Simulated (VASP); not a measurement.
# NaSi12O24 (a cell with a defect) in VASP: further runs, part 2 of 2

VASP 6.6.1.

## 3. Single point, PBE

Contents of INCAR:

```
  ALGO = Normal
  EDIFF = 1E-6
  ENCUT = 520
  GGA = PE
  GGA_COMPAT = False
  ISIF = 2
  ISMEAR = -1
  LASPH = True
  LCHARG = False
  LREAL = Auto
  LWAVE = False
  NBANDS = 124
  NELECT = 198.0
  NELM = 120
  PREC = Accurate
  SIGMA = 0.02
```

Contents of KPOINTS:

```
k-points
0
Gamma
  1 1 1
```

Contents of POSCAR:

```
NaSi12O24
1.0
   -2.4582790000      4.2578640000      5.4316250000
    4.9165580000      0.0000000000      5.4316250000
    4.9165580000      8.5157280000      0.0000000000
Si O Na
12 24 1
Direct
    0.3700781024      0.9700733256      0.0201225040
   -0.0281304543     -0.0066841730      0.2679131659
    0.1338346318      0.5390210974      0.9502123999
    0.3870978926      0.9275178992      0.5394829213
   -0.0087138158     -0.0120534500      0.7730287114
    0.0500727214      0.5742340008      0.4866286432
    0.8856538758      0.4152459470      0.3034040361
    0.4964033440      0.5067771039      0.4888580368
    0.5504887796      0.1015628624      0.2145434475
    0.9295451975      0.4006276329      0.8218701874
    0.5182312585      0.5111291999      0.0333079897
    0.5979876732      0.0675037774      0.6876628533
    0.5030142391      1.0671788431      0.0736089480
    0.5281293097      0.3426782295      0.1916568055
    0.1469145424      0.0316692147      0.1080539278
    0.3669977737      0.4772615409      0.9575192387
    0.8679900688      0.1927422167      0.3364617017
    1.0023252147      0.4658541976      0.1264290677
    0.5746873275      0.9627347147      0.5732873944
    0.5848157764      0.2988056077      0.6107210046
    0.1673899048      0.0352198115      0.6232675058
    0.2764714779      0.4991895812      0.4837427930
    0.9113099833      0.1664890179      0.8567988584
    0.9251806667      0.5323205415      0.6613300173
   -0.0080209723      0.4442992500      0.4107872174
    0.0089742659      0.8014277777      0.4042859044
    0.6579716868      0.5746428623      0.3345863139
    0.7859156169      0.9692681449      0.2165614247
    0.3975262467      0.6889257820      0.5692980454
    0.4066588180      0.0007698980      0.3610850486
    0.1296872306      0.3980369772      0.8603855606
    0.0494613658      0.7776575903      0.9004045492
    0.7283520732      0.5149959119      0.9237937060
    0.8103633301      0.9312701589      0.7420954673
    0.4285685815      0.7201116017      0.0754736724
    0.4138964924      0.0448980672      0.8424041990
    0.7592367411      0.7745583939      0.0900537467
```

Potentials or basis: VASP PAW PBE potentials, release 64 (Si, O, Na_pv).

Run with:

```
> cat potpaw_PBE.64/Si/POTCAR potpaw_PBE.64/O/POTCAR potpaw_PBE.64/Na_pv/POTCAR > POTCAR
> mpirun -np 1 vasp_gam > vasp.out
```

It took 2.8 min on 1 thread of Intel Xeon (Emerald Rapids), shared host; peak memory 0.48 GiB.

It converged, with:

```yaml
Free_energy: -288.1866 eV
Largest_force: 3.437 eV/Å
```

Forces in eV/Å, atoms in the order of the input:
```
Si  -1.239  1.345  0.417
Si   0.973 -1.783 -0.350
Si  -0.080  3.308  0.930
Si  -1.706  0.147 -1.062
Si  -0.082 -0.250 -1.069
Si  -0.387  0.964 -1.596
Si  -0.013 -0.175  0.899
Si   2.356  0.642 -2.397
Si  -0.602 -0.184  1.673
Si  -0.419  0.810 -1.919
Si   1.033 -0.980 -2.511
Si  -0.823  1.600 -0.842
O   -0.738  0.363 -0.320
O   -1.100  0.177 -1.017
O    2.495  0.515 -2.087
O    0.468 -0.189  0.367
O   -1.505  0.652 -0.790
O    0.931 -0.586  0.684
O    0.484  0.022 -0.437
O    0.591 -1.480  1.667
O    0.266  0.451 -0.131
O   -3.063  1.087  0.951
O    0.315 -0.324  0.946
O   -0.514 -2.286  0.814
O   -0.602 -0.451 -0.224
O    0.995 -1.343  1.815
O   -1.751  0.163 -0.136
O    0.716 -0.368  0.277
O    1.213  1.377  1.637
O    1.060 -0.159 -0.202
O   -0.293 -1.085 -0.693
O    0.048 -0.170  0.649
O   -1.457  0.606  1.457
O    1.452 -1.548  0.693
O    1.792 -0.088  1.725
O   -0.730 -0.560  0.287
Na  -0.081 -0.221 -0.105
```

Levels at points of the mesh, in eV from the Fermi level:
```tsv
k point	band 96	band 97	band 98	band 99	band 100	band 101	band 102	band 103
(0.00, 0.00, 0.00)	-0.91	-0.82	-0.76	-0.50	4.68	6.72	6.98	7.29
```

Caveat: the k points lie up to 0.94 Å⁻¹ apart, too coarse for converged energies, forces and pressures; the cell carries a net charge on a neutralising background, which shifts energy and pressure; the cell is charged against a uniform background, so pressure and absolute levels hang on convention.

## 4. Single point, PBE

Contents of INCAR:

```
ALGO     = Normal         # electronic algorithm
EDIFF    = 1E-6           # SCF threshold, eV
ENCUT    = 520            # plane-wave cutoff, eV
GGA      = PE             # functional
GGA_COMPAT= False        
ISIF     = 2              # what is computed and relaxed
ISMEAR   = -1             # smearing method
LASPH    = True           # aspherical terms in the spheres
LCHARG   = False          # write CHGCAR
LREAL    = Auto         
LWAVE    = False          # write WAVECAR
NBANDS   = 124            # bands
NELECT   = 198.0        
NELM     = 120            # most SCF steps
PREC     = Accurate       # precision mode
SIGMA    = 0.02           # smearing width, eV
```

KPOINTS is that of step 3.

Contents of POSCAR:

```
NaSi12O24
1.0
   -2.4582790000      4.2578640000      5.4316250000
    4.9165580000      0.0000000000      5.4316250000
    4.9165580000      8.5157280000      0.0000000000
Si O Na
12 24 1
Direct
    0.3504893083      0.9689684967      0.0371623180
   -0.0475193928     -0.0297687116      0.2639740386
    0.1172567870      0.5719660515      0.9614135806
    0.3762836454      0.9362517377      0.5645360458
   -0.0360443781      0.0030524098      0.8028758152
    0.0772864391      0.5372994353      0.4773314569
    0.9334571273      0.3691917117      0.3075211540
    0.4934252727      0.5003104878      0.5182836153
    0.5356846551      0.1081558162      0.2378102720
    0.8992197885      0.4274550095      0.8246675369
    0.5058255160      0.5193373036      0.0249378262
    0.5796600434      0.0824622496      0.7107890680
    0.4518640319      1.0354072727      0.1311014638
    0.5736291903      0.3302071386      0.1378114615
    0.0985369738      0.0296382960      0.1045880008
    0.3576750374      0.5141082687      0.9424524051
    0.9056451734      0.1445746043      0.3404859830
    1.0016990221      0.4745258646      0.1304412019
    0.5545407164      0.9788862047      0.5917686717
    0.5332830285      0.3237901311      0.6540196436
    0.1450235147      0.0103995862      0.6521591105
    0.3184159644      0.4778282535      0.4639800764
    0.8812212470      0.1929508470      0.8635174558
    0.9266651829      0.5317381495      0.6417050519
    0.0705075608      0.3691398744      0.4032759613
    0.0200539870      0.7599888179      0.3743206513
    0.7073093704      0.4797571153      0.3823833846
    0.7409647988      0.9288669734      0.2487247899
    0.4609986224      0.7106028781      0.5503734457
    0.3741711180      0.0765043244      0.3932993476
    0.0915069861      0.4361251682      0.8643272423
    0.0034765819      0.8113440289      0.9433482595
    0.6857950662      0.5712320666      0.8755068124
    0.7995884763      0.9877219511      0.7356812021
    0.4276492593      0.7118071649      0.0880168571
    0.3939133483      0.0130366896      0.8682605333
    0.6750393089      0.7116359494      0.1766348606
```

Run with:

```
> cat potpaw_PBE.64/Si/POTCAR potpaw_PBE.64/O/POTCAR potpaw_PBE.64/Na_pv/POTCAR > POTCAR
> mpirun -np 1 vasp_gam > vasp.out
```

Wall time 2.4 min (1 thread of Intel Xeon (Emerald Rapids), shared host); peak memory 0.49 GiB.

It converged, with:

```yaml
Free_energy: -287.0206 eV
Largest_force: 5.468 eV/Å
```

Forces on the atoms (eV/Å):
```
Si   1.938  3.246 -3.950
Si  -0.063 -0.319 -2.664
Si  -1.013  0.200 -0.702
Si  -0.178 -2.740 -0.448
Si  -1.725 -0.726 -0.167
Si  -0.621  0.118  0.147
Si   0.243  0.609 -1.695
Si  -0.791 -1.989  1.937
Si  -1.258 -1.024 -0.829
Si  -1.718 -2.741 -0.041
Si   0.849 -3.572  3.268
Si  -0.296 -0.755 -2.022
O   -0.356 -0.981  0.239
O   -1.362  4.562 -2.658
O   -2.339  0.082  1.756
O    1.016 -2.233 -2.382
O    0.925  0.132  0.701
O    0.771  0.539 -0.507
O    1.686  3.219  2.473
O   -0.645  2.985 -1.736
O   -0.716  1.440  0.510
O    0.703  0.069  0.165
O    2.581  0.430  2.050
O   -0.951  0.744  0.011
O    0.575  0.076  0.705
O   -0.549  0.518  0.277
O    1.148 -0.888 -0.399
O    1.025  0.469  2.671
O    0.147 -0.093 -1.238
O    0.196 -0.007  0.188
O    1.196  0.697  1.197
O   -1.485  0.091 -0.467
O    0.258  1.697  0.084
O    0.523 -0.588 -1.384
O    2.478  0.351  0.932
O   -2.042 -3.331  3.713
Na  -0.149 -0.290  0.264
```

Levels at points of the mesh, in eV from the Fermi level:
| k point | band 97 | band 98 | band 99 | band 100 | band 101 | band 102 |
| --- | --- | --- | --- | --- | --- | --- |
| (0.00, 0.00, 0.00) | -0.84 | -0.75 | -0.56 | 4.55 | 6.55 | 6.94 |

Caveat: the k points lie up to 0.94 Å⁻¹ apart, too coarse for converged energies, forces and pressures; the cell carries a net charge on a neutralising background, which shifts energy and pressure; the cell is charged against a uniform background, so pressure and absolute levels hang on convention; the atoms stand as in a frame of molecular dynamics.
